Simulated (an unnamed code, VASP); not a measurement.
## B5W in VASP and in the unnamed code

```xyz
6
Lattice="2.9294 0.0000 0.0000 -1.4647 2.5369 0.0000 0.0000 0.0000 6.5022" Properties=species:S:1:pos:R:3 pbc="T T T"
B     0.0000    1.6913    1.7723
B     1.4647    0.8456    1.7723
B     1.4647    0.8456    4.7299
B     0.0000    1.6913    4.7299
B     0.0000    0.0000    3.2511
W     0.0000    0.0000    0.0000
```

Alike in both runs: functional PBE; k mesh 6 × 6 × 4; occupations gaussian, width 0.1 eV; no spin polarisation.

The unnamed code relaxed the structure, and its values are those at the end. VASP's run is a single point on that final structure, the one shown.

|  | VASP | unnamed code |
| --- | --- | --- |
| version | VASP 6.6.1 | unnamed code |
| potentials or method | VASP PAW PBE potentials, release 64 (B, W_sv) | scalar-relativistic, plane waves, PAW |
| plane-wave cutoff (eV) | 520 | 420 |
| valence electrons in the cell | 29 | 29 |

|  | VASP | unnamed code | unnamed code less VASP |
| --- | --- | --- | --- |
| gap on the k mesh at the Fermi level (eV) | none | none | - |
| pressure (GPa) | 0.4 | 0.1 | -0.34 |
| rms of the force components (eV/Å) | 0.010 | 0.001 | -0.0091 |

A gap of «none» marks a metal or a gap that the smearing closes.

The k mesh is coarse, so the values compare programs but aren't converged. Neither program's run includes spin-orbit coupling.

Time and hardware:

|  | VASP | unnamed code |
| --- | --- | --- |
| wall time | not given | 15 s |
| run on | 1 core | 1 thread |
| processor | Intel Xeon Platinum 8375C (Ice Lake) | Arm Neoverse V1 |
| launch command | `mpirun -np 1 vasp_std > vasp.out` | `dft run input.yaml --threads 1 --pin off --max-ram 2560MiB --backend cpu --events-out ev --progress --plain --runs-dir out` |

Each time is that of a single run on a host shared with other jobs, which can slow it. The unnamed code's time covers its whole relaxation, of 8 steps. The unnamed code was a development build.
